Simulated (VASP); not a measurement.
# Sr3Re (Pm-3m) in VASP: further runs, part 2 of 2

VASP 6.6.1. The steps go on from the part before.

## 3. Single point, PBE

This run uses another cell than the first one, of 32.29 Å³/atom.

Contents of INCAR:

```
SYSTEM = Sr3Re
ALGO = Fast ; EDIFF = 1E-7
ENCUT = 520 ; GGA = PE
ISIF = 2 ; ISMEAR = 0
LASPH = .TRUE. ; LCHARG = .FALSE.
LREAL = .FALSE. ; LWAVE = .FALSE.
NBANDS = 26 ; NELM = 80
PREC = Accurate ; SIGMA = 0.1
```

Contents of KPOINTS:

```
k-points
0
G
  4 4 4
  0 0 0
```

Contents of POSCAR:

```
Sr3Re
1.0
    5.0546819719      0.0000000000      0.0000000000
    0.0000000000      5.0546819719      0.0000000000
    0.0000000000      0.0000000000      5.0546819719
Sr Re
3 1
Direct
    0.0000000000      0.5000000000      0.5000000000
    0.5000000000      0.0000000000      0.5000000000
    0.5000000000      0.5000000000      0.0000000000
    0.0000000000      0.0000000000      0.0000000000
```

Potentials or basis: VASP PAW PBE potentials, release 64 (Sr_sv, Re).

Launch:

```bash
> cat potpaw_PBE.64/Sr_sv/POTCAR potpaw_PBE.64/Re/POTCAR > POTCAR
> mpirun -np 1 vasp_std > vasp.out
```

OUTCAR:

```text
SYSTEM = Sr3Re
   EDIFF = 1E-7
   ENCUT = 520
   GGA = PE
   ISIF = 2
   ISMEAR = 0
   LASPH = .TRUE.
   LREAL = .FALSE.
   NELM = 80
   PREC = Accurate

 ion  position               nearest neighbor table
   1  0.000  0.500  0.500-   2 3.57   3 3.57   4 3.57   3 3.57   4 3.57   2 3.57   4 3.57   4 3.57
                             2 3.57   3 3.57   3 3.57   2 3.57
   2  0.500  0.000  0.500-   1 3.57   3 3.57   4 3.57   3 3.57   4 3.57   1 3.57   3 3.57   3 3.57
                             1 3.57   4 3.57   4 3.57   1 3.57
   3  0.500  0.500  0.000-   1 3.57   2 3.57   4 3.57   1 3.57   2 3.57   2 3.57   4 3.57   2 3.57
                             1 3.57   4 3.57   1 3.57   4 3.57
   4  0.000  0.000  0.000-   1 3.57   2 3.57   3 3.57   1 3.57   2 3.57   1 3.57   3 3.57   1 3.57
                             2 3.57   3 3.57   2 3.57   3 3.57

  LATTYP: Found a simple cubic cell.
 ALAT       =     5.0546819719

  Lattice vectors:

 A1 = (   5.0546819719,   0.0000000000,   0.0000000000)
 A2 = (   0.0000000000,   5.0546819719,   0.0000000000)
 A3 = (   0.0000000000,   0.0000000000,   5.0546819719)

Analysis of symmetry for initial positions (statically):
[... 162 lines left out ...]
  energy without entropy =      -13.16558728  energy(sigma->0) =      -13.17690065

 E-fermi :   2.9053     XC(G=0):  -9.2541

 val. band max:        2.8920804349   @ k =   0.5000   0.2500   0.2500
 cond. band min:       3.0061329574   @ k =   0.5000   0.2500   0.2500
 fundamental gap:      0.1140525225
 Fermi energy:         2.9053101357

 k-point     1 :       0.0000    0.0000    0.0000
  band No.  band energies     occupation
      1     -32.5893      2.00000
      2     -32.4497      2.00000
      3     -32.4497      2.00000
      4     -14.9981      2.00000
      5     -14.9981      2.00000
      6     -14.9981      2.00000
[... 279 lines left out ...]
     25       4.5456      0.00000
     26       6.2022      0.00000

------------------------ aborting loop because EDIFF is reached ----------------------------------------

  FORCE on cell =-STRESS in cart. coord.  units (eV):
  Direction    XX          YY          ZZ          XY          YZ          ZX
  --------------------------------------------------------------------------------------
  -------------------------------------------------------------------------------------
  Total        0.1832886      0.1832886      0.1832886     -0.0000000     -0.0000000     -0.0000000
  in kB        2.2738639      2.2738639      2.2738639     -0.0000000     -0.0000000     -0.0000000
  external PRESSURE =       2.2738639 kB  Pullay stress =       0.0000000 kB

 VOLUME and BASIS-vectors are now :
 -----------------------------------------------------------------------------
  energy-cutoff  :      520.00
  volume of cell :      129.15
      direct lattice vectors                 reciprocal lattice vectors
     5.054681972  0.000000000  0.000000000     0.197836383  0.000000000  0.000000000
     0.000000000  5.054681972  0.000000000     0.000000000  0.197836383  0.000000000
     0.000000000  0.000000000  5.054681972     0.000000000  0.000000000  0.197836383

 POSITION                                       TOTAL-FORCE (eV/Angst)
 -----------------------------------------------------------------------------------
      0.00000      2.52734      2.52734         0.000000      0.000000      0.000000
      2.52734      0.00000      2.52734         0.000000      0.000000      0.000000
      2.52734      2.52734      0.00000         0.000000      0.000000      0.000000
      0.00000      0.00000      0.00000         0.000000      0.000000      0.000000
 -----------------------------------------------------------------------------------
    total drift:                               -0.000000     -0.000000     -0.000000

  FREE ENERGIE OF THE ION-ELECTRON SYSTEM (eV)
  ---------------------------------------------------
  free  energy   TOTEN  =       -13.1882140103 eV

  energy  without entropy=      -13.1655872831  energy(sigma->0) =      -13.17690065
```

stdout:

```text
POSCAR found type information on POSCAR SrRe
 POSCAR found :  2 types and       4 ions
 scaLAPACK will be used
 LDA part: xc-table for (Slater+PW92), standard interpolation
 POSCAR, INCAR and KPOINTS ok, starting setup
 FFT: planning ... GRIDC
 FFT: planning ... GRID_SOFT
 FFT: planning ... GRID
 WAVECAR not read
 entering main loop
WARNING in EDDRMM: call to ZHEGV failed, returncode =   8  4     12
 num prob RMM:  37    -0.131882060738E+02   -0.17766E-05   -0.20413E-05   719   0.253E-02    0.991E-03
 num prob RMM:  39    -0.131882088152E+02   -0.12850E-05   -0.14762E-05   684   0.220E-02    0.111E-02
 num prob WARNING in EDDRMM: call to ZHEGV failed, returncode =   8  4     16
 num prob RMM:  41    -0.131882106830E+02   -0.89568E-06   -0.10326E-05   664   0.210E-02    0.115E-02
 num prob  num prob WARNING in EDDRMM: call to ZHEGV failed, returncode =   8  4      7
WARNING in EDDRMM: call to ZHEGV failed, returncode =   8  4     20
 num prob  num prob RMM:  48    -0.131882134377E+02   -0.15643E-06   -0.29613E-06   605   0.180E-02    0.133E-02
 num prob  num prob RMM:  50    -0.131882136304E+02   -0.74764E-07   -0.17902E-06   595   0.170E-02    0.128E-02
WARNING in EDDRMM: call to ZHEGV failed, returncode =   8  4     18
 num prob  num prob WARNING in EDDRMM: call to ZHEGV failed, returncode =   8  4     24
 num prob  num prob  num prob RMM:  54    -0.131882140103E+02    0.10561E-07   -0.23677E-07   586   0.189E-02
```

Wall time 76 s (1 thread of Intel Xeon 6975P-C (Granite Rapids), shared host); peak memory 0.25 GiB.

Results:

| Property | Result |
| --- | --- |
| Free energy | -13.1882 eV |
| Pressure | 0.2 GPa |
| Band gap on the k mesh | zero (an odd number of electrons rules out a gap without spin polarisation) |

Caveat: spin-orbit coupling is left out, which moves the levels of the heavy elements.

## 4. Single point, PBE

This run uses another cell than the first one, of 32.42 Å³/atom.

Contents of INCAR:

```
PREC = Accurate ; ENCUT = 520
EDIFF = 1E-6 ; ISMEAR = 0
SIGMA = 0.1 ; LREAL = False
LASPH = True ; NELM = 80
ALGO = Fast ; ISIF = 2
LWAVE = False ; LCHARG = False
GGA = PE ; NBANDS = 26
```

Contents of KPOINTS:

```
regular mesh
0
Gamma
  10 10 10
```

Contents of POSCAR:

```
Sr3Re
1.0
    5.0616871940      0.0000000000      0.0000000000
    0.0000000000      5.0616871940      0.0000000000
    0.0000000000      0.0000000000      5.0616871940
Sr Re
3 1
Direct
    0.0000000000      0.5000000000      0.5000000000
    0.5000000000      0.0000000000      0.5000000000
    0.5000000000      0.5000000000      0.0000000000
    0.0000000000      0.0000000000      0.0000000000
```

Launch:

```bash
> cat potpaw_PBE.64/Sr_sv/POTCAR potpaw_PBE.64/Re/POTCAR > POTCAR
> mpirun -np 1 vasp_std > vasp.out
```

It took 4.1 min on 1 thread of Intel Xeon 6975P-C (Granite Rapids), shared host; peak memory 0.36 GiB.

It converged, with:

- Free energy: -13.2026 eV
- Pressure: 0.1 GPa
- Band gap on the k mesh: zero (an odd number of electrons rules out a gap without spin polarisation)

Levels at points of the mesh, in eV from the Fermi level:
```csv
k point,band 16,band 17,band 18,band 19,band 20,band 21,band 22,band 23
"(0.00, 0.00, 0.00)",-1.38,-0.76,-0.76,-0.76,2.06,2.06,2.06,2.86
"(0.50, 0.00, 0.00)",-0.41,-0.16,-0.16,-0.15,0.16,1.17,1.17,1.45
"(0.50, 0.50, 0.00)",-0.63,-0.23,-0.17,-0.17,0.38,0.49,1.01,1.71
"(0.50, 0.50, 0.50)",-1.38,0.19,0.19,1.36,1.36,1.36,1.42,1.42
```

Caveat: spin-orbit coupling is left out, which moves the levels of the heavy elements.

## 5. Relaxation of cell and atoms, PBE

This run uses another cell than the first one, of 32.29 Å³/atom.

Contents of INCAR:

```
SYSTEM = Sr3Re
PREC = Accurate
ENCUT = 600
EDIFF = 1E-6
ISMEAR = 0
SIGMA = 0.1
LREAL = .FALSE.
LASPH = .TRUE.
NELM = 100
ALGO = Fast
ISIF = 3
LWAVE = .FALSE.
LCHARG = .FALSE.
GGA = PE
IBRION = 2
NSW = 100
EDIFFG = -0.01
```

Contents of KPOINTS:

```
Automatic mesh
0
G
  10 10 10
  0 0 0
```

Contents of POSCAR:

```
Sr3Re
1.0
    5.0546819719      0.0000000000      0.0000000000
    0.0000000000      5.0546819719      0.0000000000
    0.0000000000      0.0000000000      5.0546819719
Sr Re
3 1
Direct
    0.0000000000      0.5000000000      0.5000000000
    0.5000000000      0.0000000000      0.5000000000
    0.5000000000      0.5000000000      0.0000000000
    0.0000000000      0.0000000000      0.0000000000
```

Launch:

```bash
> cat potpaw_PBE.64/Sr_sv/POTCAR potpaw_PBE.64/Re/POTCAR > POTCAR
> mpirun -np 1 vasp_std > vasp.out
```

Run time: 6.5 min. Hardware: 1 thread of Intel Xeon 6975P-C (Granite Rapids), shared host; peak memory 0.4 GiB.

Results (log left out):

| Quantity | Value |
| --- | --- |
| Free energy | -13.2028 eV |
| Relaxed volume | 32.51 Å³/atom |
| Relaxed cell | a = 5.066 Å, b = 5.066 Å, c = 5.066 Å, α = 90.00°, β = 90.00°, γ = 90.00° |
| Space group after relaxing (to 0.1 Å) | Pm-3m (No. 221) |
| Energy gained by relaxing | 0.2 meV/atom |
| Ionic steps | 3 |
| Pressure after relaxing | 0.0 GPa |
| Band gap on the k mesh | zero (an odd number of electrons rules out a gap without spin polarisation) |

Step by step:
```tsv
step	energy change (eV)	largest force (eV/Å)	pressure (GPa)	volume (Å³)
1	0.0000	0.0000	0.30	129.15
2	-0.0008	0.0000	-0.10	130.28
3	-0.0008	0.0000	0.04	130.03
```

Final structure:
```yaml
crystal:
  lattice:
    - [5.06624, 0.00000, 0.00000]
    - [0.00000, 5.06624, 0.00000]
    - [0.00000, 0.00000, 5.06624]
  atoms:
    - { symbol: Sr, position: [0.00000, 0.50000, 0.50000] }
    - { symbol: Sr, position: [0.50000, 0.00000, 0.50000] }
    - { symbol: Sr, position: [0.50000, 0.50000, 0.00000] }
    - { symbol: Re, position: [0.00000, 0.00000, 0.00000] }
```

Levels at points of the mesh, in eV from the Fermi level:
```tsv
k point	band 17	band 18	band 19	band 20	band 21	band 22
(0.00, 0.00, 0.00)	-0.75	-0.75	-0.75	2.06	2.06	2.06
(0.50, 0.00, 0.00)	-0.16	-0.16	-0.15	0.16	1.17	1.17
(0.50, 0.50, 0.00)	-0.23	-0.17	-0.17	0.37	0.48	1.01
(0.50, 0.50, 0.50)	0.19	0.19	1.35	1.35	1.35	1.42
```

Caveat: spin-orbit coupling is left out, which moves the levels of the heavy elements.

## 6. Overview

```csv
task,cell,k mesh,cutoff (eV),gap on the mesh (eV),pressure (GPa)
single point,"a = 4.785 Å, 4 atoms",4 × 4 × 4,520,none,6.7
single point,"a = 5.055 Å, 4 atoms",4 × 4 × 4,520,none,0.2
single point,"a = 5.062 Å, 4 atoms",10 × 10 × 10,520,none,0.1
relaxation of cell and atoms,"relaxed from a = 5.055 Å, 4 atoms",10 × 10 × 10,600,none,0.0
```

Alike in all rows: level PBE; potentials or basis VASP PAW PBE potentials, release 64 (Sr_sv, Re); no spin polarisation; smearing gaussian 0.1 eV.

Caveats: spin-orbit coupling is left out, which moves the levels of the heavy elements; the cell stands under pressure (at least some runs).

Total energies depend on the potentials used, so only differences within one code and one set of settings carry meaning.

The gap in the log of VASP goes by the Fermi energy; the results here count the filled bands.